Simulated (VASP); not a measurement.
A run of VASP 6.6.1 is set up as follows.

File POSCAR:

```
Si
1.0
    0.0000000000      2.3458322427      2.3458322427
    2.3458322427      0.0000000000      2.3458322427
    2.3458322427      2.3458322427      0.0000000000
Si
2
Direct
   -0.1250000000     -0.1250000000     -0.1250000000
    0.1250000000      0.1250000000      0.1250000000
```

The input INCAR.step1:

```
  ALGO = Normal
  EDIFF = 1E-5
  ENCUT = 550
  GGA = PE
  GGA_COMPAT = False
  ISMEAR = -1
  LASPH = True
  LCHARG = False
  LREAL = False
  LWAVE = True
  NBANDS = 11
  NELM = 120
  PREC = Accurate
  SIGMA = 0.08
```

INCAR.step2

```
  ALGO = Normal
  EDIFF = 1E-6
  ENCUT = 550
  GGA_COMPAT = False
  ISIF = 2
  ISMEAR = -1
  ISTART = 1
  LASPH = True
  LCHARG = False
  LMIXTAU = True
  LREAL = False
  LWAVE = False
  METAGGA = R2SCAN
  NBANDS = 11
  NELM = 120
  PREC = Accurate
  SIGMA = 0.08
```

File KPOINTS:

```
k-points
0
Gamma
  13 13 13
```

Potentials or basis: VASP PAW PBE potentials, release 64 (Si).

Launch:

```bash
$ cat potpaw_PBE.64/Si/POTCAR > POTCAR
$ cp INCAR.step1 INCAR
$ mpirun -np 1 vasp_std > vasp.out
$ cp INCAR.step2 INCAR
$ mpirun -np 1 vasp_std > vasp.out
```

Problem. Predict the band gap on the k mesh.

Solution. Zero (bands 4 and 5 overlap by 0.37 eV).

Problem. What does it give for the pressure?

Solution. 103.4 GPa.

Caveat: the cell stands under pressure; semilocal functionals underestimate gaps, and a narrow one can read as zero; the PAW data sets were made with another functional, which shifts forces and pressure a little.

Cost: the r2SCAN single point behind this (2 atoms in its input) took 69 s on one MPI rank of Intel Xeon 8481C. The host was shared, so the time is rough.
